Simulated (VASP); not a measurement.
The system is GaAs.

```
Ga As
1.0
     0.00000    2.69589    2.69589
     2.69589    0.00000    2.69589
     2.69589    2.69589    0.00000
Ga As
1 1
Cartesian
  0.0000 0.0000 0.0000
  2.6959 2.6959 2.6959
```

Base run:

| Item | Value |
| --- | --- |
| Program | VASP 6.6.1 |
| Functional | PBE |
| Potentials or basis | VASP PAW PBE potentials, release 64 (Ga_d, As) |
| Cutoff | 500 eV |
| k mesh | 9 × 9 × 9 |
| Occupations | fermi-dirac, width 0.05 eV |
| Spin | no spin polarisation |

Its results: band gap on the k mesh zero (bands 9 and 10 overlap by 3.02 eV); pressure 0.2 GPa.

Task: The run is repeated on the same cell with these changes: k mesh from 9 × 9 × 9 to 5 × 5 × 5; occupations from fermi-dirac, width 0.05 eV to fermi-dirac, width 0.03 eV. What comes out?

Result: Band gap on the k mesh zero (bands 9 and 10 overlap by 2.85 eV); pressure 0.6 GPa.

Caveats: some runs use coarse meshes.

Run times: of two timed runs behind this (PBE single point; inputs of 2 atoms), the shorter needed 6.7 s of wall time and the longer 14 s, on one MPI rank of AMD EPYC 7R13 (Zen 3). Launch command: `mpirun -np 1 vasp_std > vasp.out`. The hosts were shared, so the times are rough.
